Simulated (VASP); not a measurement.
Input of a VASP 6.6.1 run:

File POSCAR:

```
P
1.0
    1.7257251780      0.9963478961      3.1296800121
   -1.7257251780      0.9963478961      3.1296800121
    0.0000000000     -1.9926957921      3.1296800121
P
2
Direct
    0.7729197500      0.7729197500      0.7729197500
    0.2270802500      0.2270802500      0.2270802500
```

File INCAR.step1:

```
SYSTEM = P
PREC = Accurate
ENCUT = 520
EDIFF = 1E-5
ISMEAR = -1
SIGMA = 0.05
LREAL = .False.
LASPH = .True.
NELM = 80
ALGO = Normal
ISIF = 2
LWAVE = .True.
NBANDS = 12
GGA = PE
```

The input INCAR.step2:

```
SYSTEM = P
PREC = Accurate
ENCUT = 520
EDIFF = 1E-7
ISMEAR = -1
SIGMA = 0.05
LREAL = .False.
LASPH = .True.
NELM = 80
ALGO = Normal
ISIF = 2
LWAVE = .False.
LCHARG = .True.
GGA = PE
LHFCALC = .True.
AEXX = 0.25
HFSCREEN = 0.2
PRECFOCK = Normal
LELF = .True.
LVHAR = .True.
NBANDS = 12
ISTART = 1
```

The input KPOINTS:

```
regular mesh
0
Gamma
  5 5 5
  0 0 0
```

Potentials or basis: VASP PAW PBE potentials, release 64 (P).

Launch:

```console
$ cat potpaw_PBE.64/P/POTCAR > POTCAR
$ cp INCAR.step1 INCAR
$ mpirun -np 1 vasp_std > vasp.out
$ cp INCAR.step2 INCAR
$ mpirun -np 1 vasp_std > vasp.out
```

Task: What does it give for the band gap on the k mesh?

Result: Zero (filled and empty bands touch).

Task: Estimate the pressure.

Result: -1.5 GPa.

Task: Predict the largest force.

Result: 0.268 eV/Å.

Forces in eV/Å, atoms in the order of the input:
```
P    0.000  0.000  0.268
P    0.000  0.000 -0.268
```

Caveat: the k points lie up to 0.44 Å⁻¹ apart; the PAW data sets were made with another functional, which shifts forces and pressure a little.

The VASP run behind this (2 atoms in its input) took 14 min on one MPI rank of Intel Xeon Platinum 8259CL (Skylake/Cascade Lake). The host was shared with other jobs.
